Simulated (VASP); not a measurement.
# MgO (P1) in VASP: relaxation of the atoms with PBE

Aim: the relaxation of the atoms of MgO with PBE.

All numbers are computed with VASP 6.6.1; they aren't measurements. Logs are shortened: lines on timing, memory, paths and dates and some standing lists are left out, and cuts for length are marked.

## 1. The cell of the first run

The typed cell holds 32 atoms: a = 7.367 Å, b = 7.367 Å, c = 7.367 Å, α = 109.47°, β = 109.47°, γ = 109.47°.

## 2. Relaxation of the atoms, PBE

File INCAR:

```
SYSTEM = MgO
PREC = Accurate ; ENCUT = 520
EDIFF = 1E-6 ; ISMEAR = 0
SIGMA = 0.02 ; LREAL = Auto
LASPH = .True. ; NELM = 60
ALGO = Normal ; ISIF = 2
LWAVE = .False. ; LCHARG = .False.
GGA = PE ; IBRION = 2
NSW = 45 ; EDIFFG = -0.03
KPAR = 2
```

File KPOINTS:

```
Automatic mesh
0
Gamma
  2 2 2
  0.5 0.5 0.5
```

File POSCAR:

```
MgO
1.0
    4.2535896649     -4.2535896649      4.2535896649
   -4.2535896649      4.2535896649      4.2535896649
   -4.2535896649     -4.2535896649     -4.2535896649
Mg O
16 16
Direct
    0.2470880764      0.7389635718     -0.0005920725
    0.5030432594      0.7445928266      0.7495188743
    0.7540100690      0.7482837630      0.5052459057
    0.0066537463      0.0075627183      1.0006750424
    0.2548596367     -0.0081479871      0.7551554031
   -0.0010575818      0.7556865154      0.2572226105
    0.7487253427      0.2494644159     -0.0077500880
    0.4839953535     -0.0086426709      0.4873463392
    0.7580082691      0.0048788787      0.2504398565
    0.0049808509      0.2430866783      0.7533006601
    0.5105041431      0.5075796896      0.0081899685
    0.2570008733      0.2507993617      0.5047474017
    0.7541368709      0.5047666693      0.7574163881
    0.5006753723      0.2534077157      0.2468750005
    0.0014261194      0.5077094238      0.5037651752
    0.2449662542      0.4945215833      0.2467353801
    0.2574938022      0.0179383227      0.2646488638
    0.4880679313     -0.0010853675     -0.0061121075
    0.7490409295     -0.0069704705      0.7576585629
    0.0097696774      0.2454409334      0.2595784888
    0.2578698248      0.2440685210      0.0055079861
    0.0094378002      0.0103666601      0.5100723079
    0.7485767629      0.5063737121      0.2501732056
    0.4997421252      0.2553900467      0.7489427365
    0.7530859235      0.2597108102      0.5057628106
    0.0077392062      0.4970445378     -0.0035852081
    0.5033895426      0.7475621744      0.2623688346
    0.2476299809      0.4927689675      0.7497251874
    0.7498916007      0.7558626519      0.0032766575
    0.5000782070      0.4966533960      0.5041487575
   -0.0064907738      0.7543488607      0.7442089838
    0.2482327993      0.7573261671      0.5030701378
```

Potentials or basis: VASP PAW PBE potentials, release 64 (Mg, O).

On the command line:

```bash
> cat potpaw_PBE.64/Mg/POTCAR potpaw_PBE.64/O/POTCAR > POTCAR
> mpirun -np 2 vasp_std > vasp.out
```

OUTCAR:

```text
SYSTEM = MgO
   PREC = Accurate
   ENCUT = 520
   EDIFF = 1E-6
   ISMEAR = 0
   LREAL = Auto
   LASPH = .True.
   NELM = 60
   ISIF = 2
   GGA = PE
   IBRION = 2
   NSW = 45
   EDIFFG = -0.03

 ion  position               nearest neighbor table
   1  0.247  0.739  0.999-  26 2.03  28 2.11  18 2.16  27 2.17  31 2.23  17 2.27   8 2.94  16 2.96
                            13 2.97  11 2.98  10 2.98  15 2.98   5 2.99   2 3.04   6 3.05   4 3.06
   2  0.503  0.745  0.750-  19 2.07  29 2.08  30 2.09  28 2.16  18 2.19  32 2.19  13 2.95  12 2.97
                             3 2.98   5 2.98  11 2.98   9 3.01  15 3.02  16 3.02   4 3.03   7 3.04
   3  0.754  0.748  0.505-  31 2.01  23 2.09  27 2.10  19 2.14  30 2.15  22 2.18  15 2.94   6 2.97
                            10 2.98  14 2.98   2 2.98   4 2.98  13 2.98  11 2.99   5 3.01  16 3.06
   4  0.007  0.008  0.001-  21 2.06  19 2.07  20 2.10  31 2.11  17 2.15  29 2.17  10 2.91  16 2.93
                            14 2.97   5 2.97   3 2.98   9 3.00   7 3.01  13 3.03   2 3.03  12 3.03
   5  0.255  0.992  0.755-  18 1.98  32 2.04  31 2.08  21 2.13  22 2.17  24 2.19  15 2.91  14 2.96
                             4 2.97   7 2.97   2 2.98   1 2.99   8 2.99   6 3.00   3 3.01  10 3.01
   6  0.999  0.756  0.257-  23 2.10  32 2.10  22 2.12  29 2.14  17 2.18  26 2.25   8 2.92  11 2.94
                             9 2.95   3 2.97  15 2.97  12 2.98   5 3.00  13 3.01   1 3.05   7 3.05
   7  0.749  0.249  0.992-  19 2.09  24 2.12  26 2.14  18 2.18  23 2.19  20 2.27  13 2.95   5 2.97
                            10 2.98  16 2.99  11 2.99   4 3.01  14 3.02   9 3.03   2 3.04   8 3.04
   8  0.484  0.991  0.487-  17 2.03  32 2.07  27 2.08  24 2.17  25 2.21  19 2.27   6 2.92  12 2.93
                             1 2.94  16 2.99   5 2.99  14 3.02   7 3.04   2 3.06   9 3.08   3 3.09
   9  0.758  0.005  0.250-  20 2.06  29 2.08  22 2.15  25 2.19  18 2.22  27 2.23   6 2.95  11 2.99
[... 17 lines left out ...]
  19  0.749  0.993  0.758-   2 2.07   4 2.07   7 2.09   3 2.14  10 2.17   8 2.27
  20  0.010  0.245  0.260-   9 2.06  12 2.07   4 2.10  16 2.12  15 2.19   7 2.27
  21  0.258  0.244  0.006-  14 2.02   4 2.06   5 2.13  10 2.14  16 2.15  11 2.19
  22  0.009  0.010  0.510-  10 2.04  12 2.10   6 2.12   9 2.15   5 2.17   3 2.18
[... 8 lines left out ...]
  31  0.994  0.754  0.744-   3 2.01   5 2.08  15 2.11   4 2.11  13 2.14   1 2.23
  32  0.248  0.757  0.503-   5 2.04   8 2.07   6 2.10  15 2.11   2 2.19  16 2.19

  LATTYP: Found a body centered cubic cell.
 ALAT       =     8.5071793298

  Lattice vectors:

 A1 = (   4.2535896649,  -4.2535896649,   4.2535896649)
 A2 = (  -4.2535896649,   4.2535896649,   4.2535896649)
 A3 = (  -4.2535896649,  -4.2535896649,  -4.2535896649)

Analysis of symmetry for initial positions (statically):
=====================================================================
 Subroutine PRICEL returns:
 Original cell was already a primitive cell.

 Routine SETGRP: Setting up the symmetry group for a
 body centered cubic supercell.

 Subroutine GETGRP returns: Found  1 space group operations
 (whereof  1 operations were pure point group operations)
 out of a pool of 48 trial point group operations.

The static configuration has the point symmetry C_1 .

Analysis of symmetry for dynamics (positions and initial velocities):
=====================================================================
 Subroutine PRICEL returns:
 Original cell was already a primitive cell.

 Routine SETGRP: Setting up the symmetry group for a
 body centered cubic supercell.

 Subroutine GETGRP returns: Found  1 space group operations
 (whereof  1 operations were pure point group operations)
 out of a pool of 48 trial point group operations.

The dynamic configuration has the point symmetry C_1 .

 Subroutine INISYM returns: Found  1 space group operations
 (whereof  1 operations are pure point group operations),
 and found     1 'primitive' translations

----------------------------------------------------------------------------------------

                                     Primitive cell

  volume of cell :     307.8412

  direct lattice vectors                    reciprocal lattice vectors
     4.253589665 -4.253589665  4.253589665     0.000000000 -0.117547775  0.117547775
    -4.253589665  4.253589665  4.253589665    -0.117547775  0.000000000  0.117547775
    -4.253589665 -4.253589665 -4.253589665    -0.117547775 -0.117547775  0.000000000

  length of vectors
     7.367433414  7.367433414  7.367433414     0.166237657  0.166237657  0.166237657

  position of ions in fractional coordinates (direct lattice)
     0.247088076  0.738963572  0.999407928
     0.503043259  0.744592827  0.749518874
     0.754010069  0.748283763  0.505245906
     0.006653746  0.007562718  0.000675042
     0.254859637  0.991852013  0.755155403
[... 74 lines left out ...]
     0.000000000 -0.058773887  0.058773887     0.500000000  0.000000000  0.000000000
    -0.058773887  0.000000000  0.058773887     0.000000000  0.500000000  0.000000000
    -0.058773887 -0.058773887  0.000000000     0.000000000  0.000000000  0.500000000

  Length of vectors
     0.083118829  0.083118829  0.083118829

  Shift w.r.t. Gamma in fractional coordinates (k-lattice)
     0.500000000  0.500000000  0.500000000

 Subroutine IBZKPT returns following result:
 ===========================================

 Found      4 irreducible k-points:

 Following reciprocal coordinates:
            Coordinates               Weight
  0.250000  0.250000  0.250000      2.000000
 -0.250000  0.250000  0.250000      2.000000
  0.250000 -0.250000  0.250000      2.000000
  0.250000  0.250000 -0.250000      2.000000
   k-points           NKPTS =      4   k-points in BZ     NKDIM =      4   number of bands    NBANDS=     81
   number of dos      NEDOS =    301   number of ions     NIONS =     32
   total plane-waves  NPLWV = 175616
   dimension x,y,z NGX =    56 NGY =   56 NGZ =   56
   dimension x,y,z NGXF=   112 NGYF=  112 NGZF=  112
   ions per type =              16  16
   NGX,Y,Z   is equivalent  to a cutoff of  12.64, 12.64, 12.64 a.u.
   NGXF,Y,Z  is equivalent  to a cutoff of  25.27, 25.27, 25.27 a.u.
 SYSTEM =  MgO
   PREC   = accura    normal or accurate (medium, high low for compatibility)
   ISTART =      0    job   : 0-new  1-cont  2-samecut
   ICHARG =      2    charge: 1-file 2-atom 10-const
   ISPIN  =      1    spin polarized calculation?
   LNONCOLLINEAR =      F non collinear calculations
   LSORBIT =      F    spin-orbit coupling
   LASPH  =      T    aspherical Exc in radial PAW
   ENCUT  =  520.0 eV  38.22 Ry    6.18 a.u.  13.70 13.70 13.70*2*pi/ulx,y,z
   NELM   =     60;   NELMIN=  2; NELMDL= -5     # of ELM steps
   EDIFF  = 0.1E-05   stopping-criterion for ELM
   LREAL  =      T    real-space projection
   EDIFFG = -.3E-01   stopping-criterion for IOM
   NSW    =     45    number of steps for IOM
   IBRION =      2    ionic relax: 0-MD 1-quasi-New 2-CG
   NFREE  =      1    steps in history (QN), initial steepest desc. (CG)
   ISIF   =      2    stress and relaxation
   ISYM   =      2    0-nonsym 1-usesym 2-fastsym
   POTIM  = 0.5000    time-step for ionic-motion
   TEBEG  =    0.0;   TEEND  =   0.0 temperature during run
   PSTRESS=    0.0 pullay stress
   NELECT =     128.0000    total number of electrons
   NUPDOWN=      -1.0000    fix difference up-down
   EMIN   =  10.00;   EMAX   =-10.00  energy-range for DOS
   EFERMI =   0.00;   METHOD = LEGACY
   ISMEAR =     0;   SIGMA  =   0.02  broadening in eV -4-tet -1-fermi 0-gaus
   EFERMI_NEDOS =   21; number of points for ismear=-14 and -15
   IALGO  =     38    algorithm
   IMIX   =      4    mixing-type and parameters
     AMIX     =   0.40;   BMIX     =  1.00
     AMIX_MAG =   1.60;   BMIX_MAG =  1.00
  volume/ion in A,a.u.               =       9.62        64.92
  Fermi-wavevector in a.u.,A,eV,Ry     =   1.221901  2.309057 20.314059  1.493041
  Thomas-Fermi vector in A             =   2.357067
   LORBIT       =      0    0 simple, 1 ext, 2 COOP (PROOUT), +10 PAW based schemes
   GGA     = PE    functional components
   LHFCALC =     F    Hartree Fock is set to
   AEXX    =    0.0000 exact exchange contribution
   IVDW    =     0    specifies the selected vdW correction
   LEPSILON=     F    determine dielectric tensor
   LRPA    =     F    only Hartree local field effects (RPA)
 conjugate gradient relaxation of ions
 non-spin polarized calculation
 Gauss-broadening in eV      SIGMA  =   0.02
  energy-cutoff  :      520.00
  volume of cell :      307.84
 maximum number of plane-waves:      8280
 NGX is ok and might be reduce to    54

--------------------------------------- Ionic step        1  -------------------------------------------

 number of electron     128.0000001 magnetization

 Free energy of the ion-electron system (eV)
  ---------------------------------------------------
  ext. energy  EPLUGINS =         0.00000000
  ---------------------------------------------------
  free energy    TOTEN  =      -189.78834038 eV

  energy without entropy =     -189.78834038  energy(sigma->0) =     -189.78834038

------------------------ aborting loop because EDIFF is reached ----------------------------------------

  FORCE on cell =-STRESS in cart. coord.  units (eV):
  Direction    XX          YY          ZZ          XY          YZ          ZX
  --------------------------------------------------------------------------------------
  -------------------------------------------------------------------------------------
  Total        0.4615334      1.7269367      0.0632983     -0.0556662     -0.0536765      0.0616868
  in kB        2.4020771      8.9879417      0.3294395     -0.2897177     -0.2793622      0.3210525
  external PRESSURE =       3.9064861 kB  Pullay stress =       0.0000000 kB
[... 449 lines left out ...]
--------------------------------------- Ionic step        8  -------------------------------------------

 number of electron     128.0000027 magnetization

 Free energy of the ion-electron system (eV)
  ---------------------------------------------------
  ext. energy  EPLUGINS =         0.00000000
  ---------------------------------------------------
  free energy    TOTEN  =      -190.60033344 eV

  energy without entropy =     -190.60033344  energy(sigma->0) =     -190.60033344

 E-fermi :   2.8898     XC(G=0): -10.9402

 val. band max:        2.7450439266   @ k =   0.2500  -0.2500   0.2500
 cond. band min:       8.6270282734   @ k =   0.2500  -0.2500   0.2500
 fundamental gap:      5.8819843468
 Fermi energy:         2.8898004545

 k-point     1 :       0.2500    0.2500    0.2500
  band No.  band energies     occupation
      1     -13.5929      2.00000
      2     -13.5908      2.00000
      3     -13.5888      2.00000
      4     -13.5872      2.00000
      5     -12.8266      2.00000
      6     -12.8253      2.00000
[... 305 lines left out ...]
     75      12.5576      0.00000
     76      12.8832      0.00000
 [bands above 76 left out]

------------------------ aborting loop because EDIFF is reached ----------------------------------------

  FORCE on cell =-STRESS in cart. coord.  units (eV):
  Direction    XX          YY          ZZ          XY          YZ          ZX
  --------------------------------------------------------------------------------------
  -------------------------------------------------------------------------------------
  Total       -1.4032536     -1.3423020     -1.4215959      0.0186327     -0.0020186     -0.0004044
  in kB       -7.3033140     -6.9860882     -7.3987775      0.0969747     -0.0105060     -0.0021050
  external PRESSURE =      -7.2293932 kB  Pullay stress =       0.0000000 kB
[... 47 lines left out ...]
  FREE ENERGIE OF THE ION-ELECTRON SYSTEM (eV)
  ---------------------------------------------------
  free  energy   TOTEN  =      -190.6003334381 eV

  energy  without entropy=     -190.6003334381  energy(sigma->0) =     -190.60033344

 reached required accuracy - stopping structural energy minimisation
```

It took 18 min on 2 MPI ranks of Intel Xeon Platinum 8259CL at 2.50GHz (Skylake/Cascade Lake), shared host; peak memory 0.49 GiB.

Results:

- Free energy: -190.6003 eV
- Energy gained by relaxing: 25.4 meV/atom
- Ionic steps: 8
- Pressure after relaxing: -0.7 GPa
- Largest force after relaxing: 0.028 eV/Å
- Band gap on the k mesh: 5.88 eV

Forces in eV/Å, atoms in the order of the input:
```
Mg   0.007  0.002 -0.002
Mg   0.020  0.006 -0.014
Mg   0.019  0.004  0.011
Mg   0.004  0.013  0.002
Mg   0.010  0.012  0.010
Mg   0.001  0.006  0.001
Mg  -0.013  0.003  0.003
Mg   0.012 -0.008 -0.009
Mg   0.010 -0.005 -0.007
Mg  -0.005 -0.008  0.000
Mg   0.001  0.014  0.002
Mg  -0.006  0.012 -0.014
Mg  -0.023 -0.007 -0.002
Mg  -0.007 -0.010  0.019
Mg   0.003 -0.020 -0.004
Mg   0.001  0.000  0.010
O   -0.003  0.009  0.017
O   -0.016 -0.013 -0.019
O   -0.012 -0.011  0.000
O   -0.001 -0.008 -0.008
O    0.003  0.011  0.002
O    0.001 -0.006  0.004
O    0.013 -0.017 -0.003
O   -0.008  0.002  0.004
O   -0.008  0.005 -0.007
O    0.002 -0.002 -0.001
O   -0.011 -0.015  0.007
O    0.001  0.009 -0.003
O    0.005  0.013  0.004
O    0.007  0.004 -0.003
O   -0.016  0.012  0.000
O    0.007 -0.005 -0.001
```

Step by step:
```csv
step,energy change (eV),largest force (eV/Å),pressure (GPa)
1,0.0000,1.6692,0.39
2,-0.6469,0.4780,-0.45
3,-0.6741,0.6289,-0.52
4,-0.7825,0.2398,-0.67
5,-0.7945,0.1718,-0.69
6,-0.8061,0.0789,-0.71
7,-0.8099,0.0805,-0.72
8,-0.8120,0.0279,-0.72
```

Final structure:
```
Mg O
1.0
     4.25359   -4.25359    4.25359
    -4.25359    4.25359    4.25359
    -4.25359   -4.25359   -4.25359
Mg O
16 16
Direct
  0.25167 0.75069 0.00244
  0.50191 0.75127 0.75285
  0.75143 0.75100 0.50271
  0.00180 0.00076 0.00273
  0.25160 0.00083 0.75266
  0.00161 0.75088 0.25259
  0.75167 0.25070 0.00214
  0.50150 0.00095 0.50235
  0.75176 0.00111 0.25256
  0.00170 0.25082 0.75226
  0.50193 0.50092 0.00275
  0.25207 0.25115 0.50277
  0.75168 0.50062 0.75211
  0.50130 0.25057 0.25215
  0.00146 0.50101 0.50214
  0.25149 0.50079 0.25248
  0.25161 0.00067 0.25253
  0.50174 0.00093 0.00208
  0.75152 0.00067 0.75207
  0.00164 0.25098 0.25226
  0.25170 0.25071 0.00265
  0.00157 0.00095 0.50251
  0.75135 0.50100 0.25233
  0.50166 0.25071 0.75230
  0.75165 0.25080 0.50212
  0.00148 0.50069 0.00224
  0.50125 0.75068 0.25210
  0.25188 0.50090 0.75258
  0.75192 0.75100 0.00275
  0.50175 0.50099 0.50265
  0.00179 0.75065 0.75246
  0.25148 0.75093 0.50242
```

Caveat: a shifted mesh leaves out Γ, where band edges can lie. A k mesh can miss the band edges.
